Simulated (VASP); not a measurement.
# SiGe3 (R3m) in VASP: notebook, part 2 of 2

VASP 6.6.1. The steps go on from the part before.

## 3. Single point, r2SCAN (21.38 Å³/atom)

This run uses another cell than the first one, of 21.38 Å³/atom.

Contents of POSCAR:

```
SiGe3
1.0
    1.9638490021      1.1338287500      6.4018629403
   -1.9638490021      1.1338287500      6.4018629403
    0.0000000000     -2.2676575000      6.4018629403
Si Ge
1 3
Direct
    1.0000856422      0.0000856422      0.0000856422
    0.5000462098      0.5000462098      0.5000462098
    0.3734068851      0.3734068851      0.3734068851
    0.8764612630      0.8764612630      0.8764612630
```

Contents of INCAR.step1:

```
SYSTEM = SiGe3
  ALGO = Normal
  EDIFF = 1E-4
  ENCUT = 520
  GGA = PE
  ISMEAR = 0
  LASPH = .TRUE.
  LCHARG = .FALSE.
  LREAL = .FALSE.
  LWAVE = .TRUE.
  NBANDS = 31
  NELM = 60
  PREC = Accurate
  SIGMA = 0.01
```

Contents of INCAR.step2:

```
SYSTEM = SiGe3
  ALGO = Normal
  EDIFF = 1E-7
  ENCUT = 520
  ISIF = 2
  ISMEAR = 0
  ISTART = 1
  LASPH = .TRUE.
  LCHARG = .TRUE.
  LELF = .TRUE.
  LMIXTAU = .TRUE.
  LREAL = .FALSE.
  LVHAR = .TRUE.
  LWAVE = .FALSE.
  METAGGA = R2SCAN
  NBANDS = 31
  NELM = 60
  PREC = Accurate
  SIGMA = 0.01
```

Contents of KPOINTS:

```
k-points
0
G
  6 6 6
  0 0 0
```

Potentials or basis: VASP PAW PBE potentials, release 64 (Si, Ge_d).

Run with:

```bash
> cat potpaw_PBE.64/Si/POTCAR potpaw_PBE.64/Ge_d/POTCAR > POTCAR
> cp INCAR.step1 INCAR
> mpirun -np 1 vasp_std > vasp.out
> cp INCAR.step2 INCAR
> mpirun -np 1 vasp_std > vasp.out
```

OUTCAR:

```text
SYSTEM = SiGe3
   EDIFF = 1E-7
   ENCUT = 520
   ISIF = 2
   ISMEAR = 0
   ISTART = 1
   LASPH = .TRUE.
   LREAL = .FALSE.
   METAGGA = R2SCAN
   NELM = 60
   PREC = Accurate

 ion  position               nearest neighbor table
   1  0.000  0.000  0.000-   4 2.37   3 2.39   3 2.39   3 2.39
   2  0.500  0.500  0.500-   4 2.41   4 2.41   4 2.41   3 2.43
   3  0.373  0.373  0.373-   1 2.39   1 2.39   1 2.39   2 2.43
   4  0.876  0.876  0.876-   1 2.37   2 2.41   2 2.41   2 2.41

  LATTYP: Found a trigonal (rhomboedric) cell.
[... 1008 lines left out ...]
     30      13.1342      0.00000
     31      13.5494      0.00000

 [... further k-points ...]
[... 5 lines left out ...]
  --------------------------------------------------------------------------------------
  -------------------------------------------------------------------------------------
  Total        1.3737935      1.3737935      1.3775503      0.0000000      0.0000000      0.0000000
  in kB       25.7346847     25.7346847     25.8050606      0.0000000      0.0000000      0.0000000
  external PRESSURE =      25.7581433 kB  Pullay stress =       0.0000000 kB

 VOLUME and BASIS-vectors are now :
 -----------------------------------------------------------------------------
  energy-cutoff  :      520.00
  volume of cell :       85.53
      direct lattice vectors                 reciprocal lattice vectors
     1.963849002  1.133828750  6.401862940     0.254602059  0.146994567  0.052068177
    -1.963849002  1.133828750  6.401862940    -0.254602059  0.146994567  0.052068177
     0.000000000 -2.267657500  6.401862940     0.000000000 -0.293989135  0.052068177

 POSITION                                       TOTAL-FORCE (eV/Angst)
 -----------------------------------------------------------------------------------
      0.00000      0.00000      0.00164         0.000000     -0.000000      0.014766
      0.00000      0.00000      9.60368         0.000000     -0.000000     -0.018070
      0.00000      0.00000      7.17150         0.000000      0.000000     -0.008747
      0.00000      0.00000     16.83295         0.000000      0.000000      0.012052
 -----------------------------------------------------------------------------------
    total drift:                               -0.000000     -0.000000     -0.000273

  FREE ENERGIE OF THE ION-ELECTRON SYSTEM (eV)
  ---------------------------------------------------
  free  energy   TOTEN  =       -50.2939931057 eV

  energy  without entropy=      -50.2939931057  energy(sigma->0) =      -50.29399311
```

OUTCAR.step1:

```text
SYSTEM = SiGe3
   EDIFF = 1E-4
   ENCUT = 520
   GGA = PE
   ISMEAR = 0
[... 1046 lines left out ...]
      0.00000      0.00000      0.00164         0.000000      0.000000      0.020837
      0.00000      0.00000      9.60368         0.000000      0.000000     -0.019196
      0.00000      0.00000      7.17150         0.000000      0.000000     -0.062372
      0.00000      0.00000     16.83295         0.000000     -0.000000      0.060731
 -----------------------------------------------------------------------------------
    total drift:                               -0.000000     -0.000000     -0.002057

  FREE ENERGIE OF THE ION-ELECTRON SYSTEM (eV)
  ---------------------------------------------------
  free  energy   TOTEN  =       -18.7844873721 eV

  energy  without entropy=      -18.7844873721  energy(sigma->0) =      -18.78448737
```

It took 8.1 min on 1 thread of Intel Xeon 6975P-C (Granite Rapids), shared host; peak memory 0.45 GiB.

Results:

| Quantity | Value |
| --- | --- |
| Free energy | -50.2940 eV |
| Pressure | 2.6 GPa |
| Largest force | 0.018 eV/Å |
| Band gap on the k mesh | 0.68 eV (least direct gap 0.80 eV) |

Forces in eV/Å, atoms in the order of the input:
```
Si   0.000  0.000  0.015
Ge   0.000  0.000 -0.018
Ge   0.000  0.000 -0.009
Ge   0.000  0.000  0.012
```

Levels at points of the mesh, in eV from the valence-band top:
```tsv
k point	band 19	band 20	band 21	band 22	band 23	band 24	band 25	band 26	band 27	band 28
(0.00, 0.00, 0.00)	-1.54	-1.54	-0.02	0.00	0.00	0.80	1.59	2.66	2.66	2.75
(0.50, 0.00, 0.00)	-7.26	-3.99	-3.90	-2.70	-2.47	1.47	1.88	4.68	4.90	5.90
(0.50, 0.50, 0.00)	-7.80	-3.31	-3.29	-1.49	-1.49	0.68	0.88	1.17	3.87	3.93
(0.50, 0.50, 0.50)	-4.45	-1.14	-1.14	-0.79	-0.79	1.35	1.42	3.60	3.60	4.07
```

Caveat: the PAW data sets were made with another functional, which shifts forces and pressure a little.

## 4. Single point, r2SCAN

This run uses another cell than the first one, of 22.04 Å³/atom.

Contents of POSCAR:

```
SiGe3
1.0
    1.9838896618      1.1453992303      6.4671925845
   -1.9838896618      1.1453992303      6.4671925845
    0.0000000000     -2.2907984605      6.4671925845
Si Ge
1 3
Direct
    1.0000856422      0.0000856422      0.0000856422
    0.5000462098      0.5000462098      0.5000462098
    0.3734068851      0.3734068851      0.3734068851
    0.8764612630      0.8764612630      0.8764612630
```

Contents of INCAR.step1:

```
SYSTEM = SiGe3
PREC     = Accurate       ! precision mode
ENCUT    = 520            ! plane-wave cutoff, eV
ISMEAR   = 0              ! smearing method
SIGMA    = 0.01           ! smearing width, eV
LREAL    = .False.        ! projectors in reciprocal space
LASPH    = .True.         ! aspherical terms in the spheres
NELM     = 100            ! most SCF steps
NBANDS   = 31             ! bands
GGA      = PE             ! functional
ALGO     = Normal         ! electronic algorithm
EDIFF    = 1E-4           ! SCF threshold, eV
LWAVE    = .True.         ! write WAVECAR
LCHARG   = .False.        ! write CHGCAR
```

Contents of INCAR.step2:

```
SYSTEM = SiGe3
PREC     = Accurate       ! precision mode
ENCUT    = 520            ! plane-wave cutoff, eV
EDIFF    = 1E-7           ! SCF threshold, eV
ISMEAR   = 0              ! smearing method
SIGMA    = 0.01           ! smearing width, eV
LREAL    = .False.        ! projectors in reciprocal space
LASPH    = .True.         ! aspherical terms in the spheres
NELM     = 100            ! most SCF steps
ALGO     = Normal         ! electronic algorithm
ISIF     = 2              ! what is computed and relaxed
LWAVE    = .False.        ! write WAVECAR
LCHARG   = .False.        ! write CHGCAR
METAGGA  = R2SCAN         ! meta-GGA
LMIXTAU  = .True.       
NBANDS   = 31             ! bands
ISTART   = 1
```

Contents of KPOINTS:

```
Automatic mesh
0
Gamma
  6 6 6
  0 0 0
```

Run with:

```bash
> cat potpaw_PBE.64/Si/POTCAR potpaw_PBE.64/Ge_d/POTCAR > POTCAR
> cp INCAR.step1 INCAR
> mpirun -np 1 vasp_std > vasp.out
> cp INCAR.step2 INCAR
> mpirun -np 1 vasp_std > vasp.out
```

Run time: 9.6 min. Hardware: 1 thread of Intel Xeon 6975P-C (Granite Rapids), shared host; peak memory 0.45 GiB.

It converged, with:

* Free energy: -50.3156 eV
* Pressure: 0.0 GPa
* Largest force: 0.010 eV/Å
* Band gap on the k mesh: 0.64 eV (least direct gap 0.67 eV)

Forces in eV/Å, atoms in the order of the input:
```
Si   0.000  0.000 -0.001
Ge   0.000  0.000  0.002
Ge   0.000  0.000 -0.010
Ge   0.000  0.000  0.009
```

Levels at points of the mesh, in eV from the valence-band top:
```tsv
k point	band 21	band 22	band 23	band 24	band 25	band 26
(0.00, 0.00, 0.00)	-0.02	0.00	0.00	0.67	1.30	2.65
(0.50, 0.00, 0.00)	-3.78	-2.62	-2.38	1.49	1.88	4.60
(0.50, 0.50, 0.00)	-3.18	-1.44	-1.44	0.64	0.91	1.15
(0.50, 0.50, 0.50)	-1.11	-0.76	-0.76	1.23	1.30	3.57
```

Caveat: the PAW data sets were made with another functional, which shifts forces and pressure a little. A k mesh can miss the band edges.

## 5. Single point, r2SCAN (22.70 Å³/atom)

This run uses another cell than the first one, of 22.70 Å³/atom.

Contents of POSCAR:

```
SiGe3
1.0
    2.0035334112      1.1567405543      6.5312283588
   -2.0035334112      1.1567405543      6.5312283588
    0.0000000000     -2.3134811085      6.5312283588
Si Ge
1 3
Direct
    1.0000856422      0.0000856422      0.0000856422
    0.5000462098      0.5000462098      0.5000462098
    0.3734068851      0.3734068851      0.3734068851
    0.8764612630      0.8764612630      0.8764612630
```

INCAR.step1 is that of step 4.

INCAR.step2 is that of step 4.

Contents of KPOINTS:

```
regular mesh
0
Gamma
  6 6 6
  0 0 0
```

Run with:

```bash
> cat potpaw_PBE.64/Si/POTCAR potpaw_PBE.64/Ge_d/POTCAR > POTCAR
> cp INCAR.step1 INCAR
> mpirun -np 1 vasp_std > vasp.out
> cp INCAR.step2 INCAR
> mpirun -np 1 vasp_std > vasp.out
```

Run time: 8.5 min. Hardware: 1 thread of Intel Xeon 6975P-C (Granite Rapids), shared host; peak memory 0.46 GiB.

It converged, with:

```yaml
Free_energy: -50.2981 eV
Pressure: -2.2 GPa
Largest_force: 0.019 eV/Å
Band_gap_on_the_k_mesh: 0.54 eV
```

Forces on the atoms (eV/Å):
```
Si   0.000  0.000 -0.015
Ge   0.000  0.000  0.019
Ge   0.000  0.000 -0.011
Ge   0.000  0.000  0.007
```

Levels at points of the mesh, in eV from the valence-band top:
```csv
k point,band 19,band 20,band 21,band 22,band 23,band 24,band 25,band 26,band 27,band 28
"(0.00, 0.00, 0.00)",-1.45,-1.45,-0.03,0.00,0.00,0.54,1.03,2.64,2.64,2.72
"(0.50, 0.00, 0.00)",-7.08,-3.74,-3.67,-2.54,-2.30,1.50,1.87,4.52,4.69,5.72
"(0.50, 0.50, 0.00)",-7.51,-3.11,-3.08,-1.40,-1.40,0.57,0.94,1.15,3.86,3.91
"(0.50, 0.50, 0.50)",-4.34,-1.08,-1.08,-0.73,-0.73,1.11,1.19,3.54,3.54,3.99
```

Caveat: the PAW data sets were made with another functional, which shifts forces and pressure a little.

## 6. Summary

```tsv
cell	gap on the mesh (eV)	pressure (GPa)	largest force (eV/Å)
a = 6.721 Å, angles 33.6°, 4 atoms	0.69	5.6	0.03
a = 6.792 Å, angles 33.6°, 4 atoms	0.68	2.6	0.02
a = 6.861 Å, angles 33.6°, 4 atoms	0.64	0.0	0.01
a = 6.929 Å, angles 33.6°, 4 atoms	0.54	-2.2	0.02
```

Alike in all rows: task single point; level r2SCAN; potentials or basis VASP PAW PBE potentials, release 64 (Si, Ge_d); no spin polarisation; k mesh 6 × 6 × 6; cutoff (eV) 520; smearing gaussian 0.01 eV.

Caveats: the PAW data sets were made with another functional, which shifts forces and pressure a little; the cell stands under pressure (at least some runs).

Absolute energies hang on the potentials; compare differences alone.
